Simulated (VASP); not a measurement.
Set up this calculation in VASP 6.6.1, as the native input.

| Item | Value |
| --- | --- |
| Task | relaxation of cell and atoms |
| Functional | PBE |
| Potentials or basis | VASP PAW PBE potentials, release 64 (Zr_sv, Se, Te) |
| Cutoff | 500 eV |
| k mesh | 6 × 6 × 1 |
| Occupations | fermi-dirac, width 0.02 eV |
| Spin | no spin polarisation |
| Dipole correction | yes |
| Further INCAR settings | ALGO = Normal; EDIFF = 1e-07; NELMDL = -8; IBRION = 2; EDIFFG = -0.005; NSW = 80; ISIF = 3 |

The structure of ZrTeSe lies in POSCAR:

```
ZrTeSe
1.0
    4.0093665050      0.0000000000      0.0000000000
   -2.0046832525      3.4722132464      0.0000000000
    0.0000000000      0.0000000000     18.0000000000
Zr Se Te
1 1 1
Direct
    0.3333333333      0.6666666667      0.5000000000
    0.6666666667      0.3333333333      0.6087404739
    0.6666666667      0.3333333333      0.3912595261
```

The input as run:

INCAR

```
ALGO = Normal ; DIPOL = 0.5 0.5 0.500
EDIFF = 1E-7 ; EDIFFG = -0.005
ENCUT = 500 ; GGA = PE
GGA_COMPAT = F ; IBRION = 2
IDIPOL = 3 ; ISIF = 3
ISMEAR = -1 ; LASPH = T
LATTICE_CONSTRAINTS = .TRUE. .TRUE. .FALSE. ; LCHARG = F
LDIPOL = T ; LREAL = F
LWAVE = F ; NELM = 120
NELMDL = -8 ; NELMIN = 4
NSW = 80 ; PREC = Accurate
SIGMA = 0.02
```

KPOINTS

```
k-points
0
Gamma
  6 6 1
```

Potentials or basis: VASP PAW PBE potentials, release 64 (Zr_sv, Se, Te).

Command:

```bash
$ cat potpaw_PBE.64/Zr_sv/POTCAR potpaw_PBE.64/Se/POTCAR potpaw_PBE.64/Te/POTCAR > POTCAR
$ mpirun -np 1 vasp_std > vasp.out
```

It gave:

* Relaxed cell: a = 3.822 Å, b = 3.822 Å, c = 18.000 Å, α = 90.00°, β = 90.00°, γ = 120.00°
* Space group after relaxing (to 0.1 Å): P3m1 (No. 156)
* Energy gained by relaxing: 278.8 meV/atom
* Ionic steps: 15
* Band gap on the k mesh: 0.46 eV (least direct gap 0.77 eV)

Caveat: the relaxation moved the vacuum too, so the length across it says nothing of the material; semilocal functionals underestimate gaps, and a narrow one can read as zero; spin-orbit coupling is left out, which moves the levels of the heavy elements.

Wall time 3.7 min on 1 thread of Intel(R) Xeon(R) 6975P-C (Granite Rapids) (shared host), peak memory 0.39 GiB.
